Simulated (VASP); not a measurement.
CdTe, 2 atoms in the cell. The cell holds a slab with vacuum, 2 atoms: a = 4.680 Å, b = 4.680 Å, c = 20.564 Å, α = 90.00°, β = 90.00°, γ = 120.00°. 

| Property | Result |
| --- | --- |
| Program | VASP 6.6.1 |
| Task | single point |
| Functional | PBE |
| Dispersion | D3(BJ) |
| Potentials or basis | VASP PAW PBE potentials, release 64 (Cd, Te) |
| Cutoff | 400 eV |
| k mesh | 9 × 9 × 1 |
| Occupations | gaussian, width 0.05 eV |
| Spin | no spin polarisation |
| Dipole correction | yes |
| Further INCAR settings | ALGO = Normal; EDIFF = 1e-06; NBANDS = 16; NELMDL = -8 |

Potentials or basis: VASP PAW PBE potentials, release 64 (Cd, Te).

Command:

```sh
$ cat potpaw_PBE.64/Cd/POTCAR potpaw_PBE.64/Te/POTCAR > POTCAR
$ mpirun -np 1 vasp_std > vasp.out
```

Hardware: 1 thread of Intel Xeon 8259CL, with other jobs on the host.

Question: How long does it take, and how much memory?

Answer: It took 2.9 min on 1 thread of Intel Xeon 8259CL (shared host), peak memory 0.4 GiB. Counts: scf iterations 23, k points 12.
